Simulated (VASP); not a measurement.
Here is a VASP 6.6.1 calculation.

The input INCAR:

```
PREC     = Accurate       # precision mode
ENCUT    = 500            # plane-wave cutoff, eV
EDIFF    = 1E-7           # SCF threshold, eV
ISMEAR   = 0              # smearing method
SIGMA    = 0.1            # smearing width, eV
LREAL    = F              # projectors in reciprocal space
LASPH    = T              # aspherical terms in the spheres
NELM     = 120            # most SCF steps
ALGO     = Normal         # electronic algorithm
ISIF     = 3              # what is computed and relaxed
LWAVE    = F              # write WAVECAR
LCHARG   = F              # write CHGCAR
GGA      = PE             # functional
IBRION   = 2              # ionic algorithm
NSW      = 90             # ionic steps
EDIFFG   = -0.04          # ionic threshold
GGA_COMPAT= F            
NELMIN   = 4
```

File KPOINTS:

```
Automatic mesh
0
Gamma
  6 6 6
```

File POSCAR:

```
CdH2
1.0
    3.1528599014      0.0000000000      0.0000000000
    0.0000000000      3.1528599014      0.0000000000
    0.0000000000      0.0000000000      3.7129209798
Cd H
1 2
Direct
    0.5000000000      0.5000000000      0.0000000000
    0.0000000000      0.0000000000      0.0000000000
    0.5000000000      0.5000000000      0.5000000000
```

Potentials or basis: VASP PAW PBE potentials, release 64 (Cd, H).

Launch:

```bash
$ cat potpaw_PBE.64/Cd/POTCAR potpaw_PBE.64/H/POTCAR > POTCAR
$ mpirun -np 1 vasp_std > vasp.out
```

What does it give for the relaxed volume?

12.37 Å³/atom.

Estimate the relaxed cell.

a = 3.158 Å, b = 3.158 Å, c = 3.722 Å, α = 90.00°, β = 90.00°, γ = 90.00°.

Estimate the band gap on the k mesh.

zero (bands 7 and 8 overlap by 1.92 eV).

Step by step:
```csv
step,energy change (eV),largest force (eV/Å),pressure (GPa),volume (Å³)
1,0.0000,0.0000,0.50,36.91
2,-0.0004,0.0000,0.17,37.11
```

Cost: the PBE cell relaxation behind this (3 atoms in its input) took 11 s (wall time) on one MPI rank of Intel Xeon 8481C. The host was shared with other jobs, which can slow a run.
